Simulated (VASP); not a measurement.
# LiSi54 (a cell with a defect) in VASP: further runs

Runs on LiSi54 (a cell with a defect). Level: PBE. Tasks: single point.

Program: VASP 6.6.1. These are calculated values, not measurements. Logs are shortened: lines on timing, memory, paths and dates and some standing lists are left out, and cuts for length are marked.

### Step 1. The cell of the first run

The cell holds a defect, 55 atoms: a = 11.604 Å, b = 11.604 Å, c = 11.604 Å, α = 60.00°, β = 60.00°, γ = 60.00°.

### Step 2. Single point, PBE (with an interstitial atom, then relaxed in part)

File INCAR:

```
SYSTEM = LiSi54
PREC     = Accurate       ! precision mode
ENCUT    = 520            ! plane-wave cutoff, eV
EDIFF    = 1E-6           ! SCF threshold, eV
ISMEAR   = 0              ! smearing method
SIGMA    = 0.02           ! smearing width, eV
LREAL    = Auto         
LASPH    = .True.         ! aspherical terms in the spheres
NELM     = 100            ! most SCF steps
ALGO     = Normal         ! electronic algorithm
ISIF     = 2              ! what is computed and relaxed
LWAVE    = .False.        ! write WAVECAR
LCHARG   = .False.        ! write CHGCAR
GGA      = PE             ! functional
NBANDS   = 142            ! bands
NELECT   = 218.0        
LUSENCCL = .False.
```

File KPOINTS:

```
regular mesh
0
Gamma
  2 2 2
  0 0 0
```

File POSCAR:

```
LiSi54
1.0
   -8.2051406323      0.0000000000      8.2051406323
   -8.2051406323     -8.2051406323      0.0000000000
    0.0000000000     -8.2051406323      8.2051406323
Si Li
54 1
Direct
    0.2500091844      0.9172501518      0.2503624422
    0.2499938026      0.5821970713      0.2503577585
    0.2498603407      0.2499154797      0.2501456760
    0.2500129978      0.9172548336      0.5824504399
    0.2502133431      0.5831180441      0.5833720648
    0.2500019337      0.2500736651      0.5824577481
    0.2577950988      0.9139087291      0.9141882418
    0.2499923914      0.5821935426      0.9175413609
    0.2499964041      0.2500689209      0.9175522989
    0.5821457404      0.9172493461      0.2503461617
    0.5830279510      0.5830890046      0.2506145266
    0.5821330110      0.2500612244      0.2503558250
    0.5820499163      0.9175996758      0.5824884450
    0.5830339789      0.5830950389      0.5833508098
    0.5830505322      0.2502925753      0.5833663679
    0.5820344544      0.9176074872      0.9179784977
    0.5820101706      0.5821036835      0.9179969772
    0.5821279126      0.2500619672      0.9175390992
    0.9138157321      0.9138827625      0.2582303946
    0.9171821409      0.5822088447      0.2503478844
    0.9171814854      0.2500784570      0.2503619420
    0.9174771810      0.9175688438      0.5825252955
    0.9175002824      0.5821487802      0.5824960708
    0.9171854082      0.2500834077      0.5824492829
    0.9138172015      0.9138850570      0.9141547029
    0.9175082478      0.5821334595      0.9179721045
    0.9138303227      0.2578931504      0.9141783520
    0.1666318882      0.1667044244      0.1670168861
    0.1676307788      0.8320753078      0.1680408487
    0.1666226363      0.4994746564      0.1669974381
    0.1666396560      0.1667128311      0.4997147205
    0.1669995567      0.8326682013      0.5002030488
    0.1670175424      0.4999336519      0.5001959743
    0.1676466723      0.1677314421      0.8323489621
    0.1676379426      0.8320756788      0.8323296033
    0.1670230072      0.4999278715      0.8329324196
    0.4994155201      0.1666909523      0.1669924848
    0.4998211545      0.8326297263      0.1674949098
    0.4998061339      0.4998696689      0.1675081659
    0.4998552176      0.1671158989      0.5001833743
    0.4998360528      0.8326382842      0.5001457684
    0.4998152329      0.4998898071      0.5001917078
    0.4998489223      0.1671212226      0.8329254203
    0.5054946304      0.8312800725      0.8316676097
    0.4998151369      0.4998806017      0.8329047897
    0.8320116099      0.1677046560      0.1680331749
    0.8320194016      0.8320797389      0.1679981022
    0.8325670547      0.4998864077      0.1674901353
    0.8325979329      0.1670916612      0.5001918746
    0.8312020265      0.8313006447      0.5059178874
    0.8325756798      0.4999024468      0.5001475093
    0.8320099048      0.1677144525      0.8323254586
    0.8311925409      0.8312915645      0.8316831520
    0.8311814030      0.5055895897      0.8316698349
   -0.0002551453     -0.0001345230      0.0002407072
```

Potentials or basis: VASP PAW PBE potentials, release 64 (Si, Li_sv).

Command:

```sh
$ cat potpaw_PBE.64/Si/POTCAR potpaw_PBE.64/Li_sv/POTCAR > POTCAR
$ mpirun -np 1 vasp_std > vasp.out
```

OUTCAR:

```text
SYSTEM = LiSi54
   PREC = Accurate
   ENCUT = 520
   EDIFF = 1E-6
   ISMEAR = 0
   LREAL = Auto
   LASPH = .True.
   NELM = 100
   ISIF = 2
   GGA = PE
   NELECT = 218.0

 ion  position               nearest neighbor table
   1  0.250  0.917  0.250-  28 2.36  38 2.37  32 2.37  29 2.37
   2  0.250  0.582  0.250-  30 2.36  39 2.37  33 2.37  29 2.37
   3  0.250  0.250  0.250-  37 2.36  30 2.36  28 2.36  31 2.36
   4  0.250  0.917  0.582-  31 2.36  41 2.37  32 2.37  35 2.37
   5  0.250  0.583  0.583-  32 2.36  33 2.36  36 2.36  42 2.36
   6  0.250  0.250  0.582-  31 2.36  40 2.37  33 2.37  34 2.37
   7  0.258  0.914  0.914-  44 2.35  34 2.41  35 2.41  29 2.41  55 2.44
   8  0.250  0.582  0.918-  30 2.36  45 2.37  36 2.37  35 2.37
   9  0.250  0.250  0.918-  28 2.36  43 2.37  36 2.37  34 2.37
  10  0.582  0.917  0.250-  37 2.36  38 2.37  41 2.37  47 2.37
  11  0.583  0.583  0.251-  48 2.36  38 2.36  39 2.36  42 2.36
  12  0.582  0.250  0.250-  37 2.36  39 2.37  40 2.37  46 2.37
  13  0.582  0.918  0.582-  50 2.36  44 2.36  40 2.36  41 2.36
  14  0.583  0.583  0.583-  51 2.36  41 2.36  45 2.36  42 2.36
  15  0.583  0.250  0.583-  49 2.36  40 2.36  43 2.36  42 2.36
  16  0.582  0.918  0.918-  53 2.36  44 2.36  43 2.36  38 2.36
  17  0.582  0.582  0.918-  54 2.36  44 2.36  45 2.36  39 2.36
[... 22 lines left out ...]
  40  0.500  0.167  0.500-  13 2.36  15 2.36  12 2.37   6 2.37
  41  0.500  0.833  0.500-  13 2.36  14 2.36  10 2.37   4 2.37
  42  0.500  0.500  0.500-  11 2.36  14 2.36  15 2.36   5 2.36
  43  0.500  0.167  0.833-  16 2.36  15 2.36  18 2.37   9 2.37
  44  0.505  0.831  0.832-   7 2.35  17 2.36  16 2.36  13 2.36
  45  0.500  0.500  0.833-  17 2.36  14 2.36  18 2.37   8 2.37
  46  0.832  0.168  0.168-  21 2.37  12 2.37  19 2.41  27 2.41  55 2.75
  47  0.832  0.832  0.168-  20 2.37  10 2.37  19 2.41  25 2.41  55 2.75
  48  0.833  0.500  0.167-  26 2.36  11 2.36  20 2.37  21 2.37
  49  0.833  0.167  0.500-  22 2.36  15 2.36  21 2.37  24 2.37
  50  0.831  0.831  0.506-  19 2.35  22 2.36  23 2.36  13 2.36
  51  0.833  0.500  0.500-  23 2.36  14 2.36  20 2.37  24 2.37
  52  0.832  0.168  0.832-  24 2.37  18 2.37  25 2.41  27 2.41  55 2.75
  53  0.831  0.831  0.832-  25 2.35  22 2.36  26 2.36  16 2.36
  54  0.831  0.506  0.832-  27 2.35  17 2.36  26 2.36  23 2.36
  55  1.000  1.000  0.000-  19 2.44  25 2.44  27 2.44   7 2.44  47 2.75  46 2.75  52 2.75  29 2.75
                            35 2.75  34 2.76

  LATTYP: Found a face centered cubic cell.
 ALAT       =    16.4102812646

  Lattice vectors:

 A1 = (  -8.2051406323,   0.0000000000,   8.2051406323)
 A2 = (  -8.2051406323,  -8.2051406323,   0.0000000000)
 A3 = (   0.0000000000,  -8.2051406323,   8.2051406323)

Analysis of symmetry for initial positions (statically):
=====================================================================
 Subroutine PRICEL returns:
 Original cell was already a primitive cell.

 Routine SETGRP: Setting up the symmetry group for a
 face centered cubic supercell.

 Subroutine GETGRP returns: Found  1 space group operations
 (whereof  1 operations were pure point group operations)
 out of a pool of 48 trial point group operations.

The static configuration has the point symmetry C_1 .

Analysis of symmetry for dynamics (positions and initial velocities):
=====================================================================
 Subroutine PRICEL returns:
 Original cell was already a primitive cell.

 Routine SETGRP: Setting up the symmetry group for a
 face centered cubic supercell.

 Subroutine GETGRP returns: Found  1 space group operations
 (whereof  1 operations were pure point group operations)
 out of a pool of 48 trial point group operations.

The dynamic configuration has the point symmetry C_1 .

 Subroutine INISYM returns: Found  1 space group operations
 (whereof  1 operations are pure point group operations),
 and found     1 'primitive' translations

----------------------------------------------------------------------------------------

[... 138 lines left out ...]
    -0.030468704  0.030468704  0.030468704     0.500000000  0.000000000  0.000000000
    -0.030468704 -0.030468704 -0.030468704     0.000000000  0.500000000  0.000000000
     0.030468704 -0.030468704  0.030468704     0.000000000  0.000000000  0.500000000

  Length of vectors
     0.052773343  0.052773343  0.052773343

  Shift w.r.t. Gamma in fractional coordinates (k-lattice)
     0.000000000  0.000000000  0.000000000

 Subroutine IBZKPT returns following result:
 ===========================================

 Found      8 irreducible k-points:

 Following reciprocal coordinates:
            Coordinates               Weight
  0.000000  0.000000  0.000000      1.000000
  0.500000  0.000000  0.000000      1.000000
  0.000000  0.500000  0.000000      1.000000
  0.000000  0.000000  0.500000      1.000000
  0.500000  0.500000  0.500000      1.000000
  0.500000  0.500000  0.000000      1.000000
  0.000000  0.500000  0.500000      1.000000
  0.500000  0.000000  0.500000      1.000000
   k-points           NKPTS =      8   k-points in BZ     NKDIM =      8   number of bands    NBANDS=    142
   number of dos      NEDOS =    301   number of ions     NIONS =     55
   total plane-waves  NPLWV = 729000
   dimension x,y,z NGX =    90 NGY =   90 NGZ =   90
   dimension x,y,z NGXF=   180 NGYF=  180 NGZF=  180
   ions per type =              54   1
   NGX,Y,Z   is equivalent  to a cutoff of  12.89, 12.89, 12.89 a.u.
   NGXF,Y,Z  is equivalent  to a cutoff of  25.79, 25.79, 25.79 a.u.
 SYSTEM =  LiSi54
   PREC   = accura    normal or accurate (medium, high low for compatibility)
   ISTART =      0    job   : 0-new  1-cont  2-samecut
   ICHARG =      2    charge: 1-file 2-atom 10-const
   ISPIN  =      1    spin polarized calculation?
   LNONCOLLINEAR =      F non collinear calculations
   LSORBIT =      F    spin-orbit coupling
   LASPH  =      T    aspherical Exc in radial PAW
   ENCUT  =  520.0 eV  38.22 Ry    6.18 a.u.  21.58 21.58 21.58*2*pi/ulx,y,z
   NELM   =    100;   NELMIN=  2; NELMDL= -5     # of ELM steps
   EDIFF  = 0.1E-05   stopping-criterion for ELM
   LREAL  =      T    real-space projection
   EDIFFG = 0.1E-04   stopping-criterion for IOM
   NSW    =      0    number of steps for IOM
   IBRION =     -1    ionic relax: 0-MD 1-quasi-New 2-CG
   NFREE  =      0    steps in history (QN), initial steepest desc. (CG)
   ISIF   =      2    stress and relaxation
   ISYM   =      2    0-nonsym 1-usesym 2-fastsym
   POTIM  = 0.5000    time-step for ionic-motion
   TEBEG  =    0.0;   TEEND  =   0.0 temperature during run
   PSTRESS=    0.0 pullay stress
   NELECT =     218.0000    total number of electrons
   NUPDOWN=      -1.0000    fix difference up-down
   EMIN   =  10.00;   EMAX   =-10.00  energy-range for DOS
   EFERMI =   0.00;   METHOD = LEGACY
   ISMEAR =     0;   SIGMA  =   0.02  broadening in eV -4-tet -1-fermi 0-gaus
   EFERMI_NEDOS =   21; number of points for ismear=-14 and -15
   IALGO  =     38    algorithm
   IMIX   =      4    mixing-type and parameters
     AMIX     =   0.40;   BMIX     =  1.00
     AMIX_MAG =   1.60;   BMIX_MAG =  1.00
  volume/ion in A,a.u.               =      20.09       135.56
  Fermi-wavevector in a.u.,A,eV,Ry     =   0.953084  1.801067 12.359100  0.908368
  Thomas-Fermi vector in A             =   2.081706
   LORBIT       =      0    0 simple, 1 ext, 2 COOP (PROOUT), +10 PAW based schemes
   GGA     = PE    functional components
   LHFCALC =     F    Hartree Fock is set to
   AEXX    =    0.0000 exact exchange contribution
   IVDW    =     0    specifies the selected vdW correction
   LEPSILON=     F    determine dielectric tensor
   LRPA    =     F    only Hartree local field effects (RPA)
 non-spin polarized calculation
 Gauss-broadening in eV      SIGMA  =   0.02
  energy-cutoff  :      520.00
  volume of cell :     1104.81
 maximum number of plane-waves:     29794
 NGX is ok and might be reduce to    90

 number of electron     218.0000013 magnetization

 Free energy of the ion-electron system (eV)
  ---------------------------------------------------
  ext. energy  EPLUGINS =         0.00000000
  ---------------------------------------------------
  free energy    TOTEN  =      -300.32540014 eV

  energy without entropy =     -300.32540014  energy(sigma->0) =     -300.32540014

 E-fermi :   5.9115     XC(G=0):  -9.3366

 val. band max:        5.6697012743   @ k =   0.0000   0.0000   0.0000
 cond. band min:       6.3935377415   @ k =   0.5000   0.5000   0.0000
 fundamental gap:      0.7238364672
 Fermi energy:         5.9114836551

 k-point     1 :       0.0000    0.0000    0.0000
  band No.  band energies     occupation
      1     -40.8012      2.00000
      2      -6.1444      2.00000
      3      -4.8350      2.00000
      4      -4.8258      2.00000
      5      -4.8257      2.00000
      6      -4.8255      2.00000
[... 981 lines left out ...]
    120       7.7407      0.00000
    121       7.7461      0.00000
 [bands above 121 left out]

------------------------ aborting loop because EDIFF is reached ----------------------------------------

  FORCE on cell =-STRESS in cart. coord.  units (eV):
  Direction    XX          YY          ZZ          XY          YZ          ZX
  --------------------------------------------------------------------------------------
  -------------------------------------------------------------------------------------
  Total       -6.5208688     -6.5162258     -6.5151023      0.0017938      0.0041003     -0.0008510
  in kB       -9.4564464     -9.4497131     -9.4480839      0.0026013      0.0059462     -0.0012341
  external PRESSURE =      -9.4514145 kB  Pullay stress =       0.0000000 kB

 VOLUME and BASIS-vectors are now :
 -----------------------------------------------------------------------------
  energy-cutoff  :      520.00
  volume of cell :     1104.81
      direct lattice vectors                 reciprocal lattice vectors
    -8.205140632  0.000000000  8.205140632    -0.060937408  0.060937408  0.060937408
    -8.205140632 -8.205140632  0.000000000    -0.060937408 -0.060937408 -0.060937408
     0.000000000 -8.205140632  8.205140632     0.060937408 -0.060937408  0.060937408

 POSITION                                       TOTAL-FORCE (eV/Angst)
 -----------------------------------------------------------------------------------
     -9.57753     -9.58043      4.10562         0.000504     -0.005757      0.001723
     -6.82824     -6.83123      4.10545         0.004271     -0.000889      0.001840
     -4.10073     -4.10307      4.10262         0.009089     -0.003086      0.000326
     -9.57760    -12.30529      6.83048        -0.000063      0.001486     -0.005678
     -6.83760     -9.57122      6.83969         0.000597      0.003810      0.005725
     -4.10319     -6.83104      6.83045        -0.001924      0.001294     -0.002701
[... 47 lines left out ...]
    -10.96839    -10.97240     13.64393        -0.000484     -0.000081      0.000074
    -16.40708     -8.20601      8.20502        -0.001410      0.001125      0.000309
 -----------------------------------------------------------------------------------
    total drift:                               -0.000515      0.001243      0.002226

  FREE ENERGIE OF THE ION-ELECTRON SYSTEM (eV)
  ---------------------------------------------------
  free  energy   TOTEN  =      -300.3254001389 eV

  energy  without entropy=     -300.3254001389  energy(sigma->0) =     -300.32540014
```

Run time: 3 min. Hardware: 1 × NVIDIA H100 80GB with 1 thread of AMD EPYC 7R13 (Zen 3), shared host; peak memory 2.3 GiB.

Results:

| Item | Value |
| --- | --- |
| Free energy | -300.3254 eV |
| Largest force | 0.010 eV/Å |

Forces on the atoms (eV/Å):
```
Si   0.001 -0.006  0.002
Si   0.004 -0.001  0.002
Si   0.009 -0.003  0.000
Si   0.000  0.001 -0.006
Si   0.001  0.004  0.006
Si  -0.002  0.001 -0.003
Si  -0.002  0.003  0.003
Si   0.003  0.002 -0.001
Si  -0.002 -0.002  0.001
Si   0.001 -0.003 -0.002
Si   0.004 -0.003  0.002
Si   0.003 -0.002  0.001
Si  -0.001  0.000 -0.003
Si   0.005  0.002 -0.003
Si   0.000 -0.005 -0.004
Si  -0.001  0.000 -0.001
Si  -0.004  0.000  0.000
Si   0.002  0.000 -0.002
Si   0.003 -0.002  0.001
Si   0.001  0.002  0.003
Si   0.000 -0.001  0.006
Si  -0.006  0.000  0.000
Si  -0.001  0.004  0.001
Si  -0.001  0.005 -0.001
Si   0.002  0.001 -0.002
Si  -0.001  0.001  0.002
Si  -0.001 -0.003 -0.003
Si  -0.001  0.005 -0.004
Si  -0.002  0.003  0.002
Si  -0.003  0.000 -0.001
Si   0.000 -0.004  0.005
Si  -0.003  0.002  0.003
Si   0.000  0.004  0.004
Si  -0.004  0.001  0.000
Si  -0.002  0.002  0.002
Si  -0.001  0.002  0.004
Si  -0.002  0.001  0.000
Si   0.000  0.002 -0.002
Si  -0.001  0.000 -0.001
Si   0.000 -0.003 -0.003
Si   0.002 -0.001  0.001
Si  -0.001  0.000  0.000
Si   0.000 -0.003 -0.003
Si   0.000  0.000  0.001
Si   0.000  0.000 -0.001
Si  -0.002 -0.002 -0.003
Si   0.003  0.001 -0.001
Si   0.000  0.001 -0.002
Si  -0.002 -0.003 -0.002
Si   0.000  0.000  0.000
Si   0.002 -0.001  0.001
Si  -0.001 -0.002 -0.002
Si   0.000  0.000  0.000
Si   0.000  0.000  0.000
Li  -0.001  0.001  0.000
```

Caveat: the cell carries a net charge on a neutralising background, which shifts energy and pressure; the cell differs from its parent crystal (with an interstitial atom, then relaxed in part); the cell is charged against a uniform background, so pressure and absolute levels hang on convention; the cutoff is under 1.25 times the usual one of these potentials, so pressure, stress and relaxed cells hold a basis-set (Pulay) error.

(Continued in part 2 of 2.)
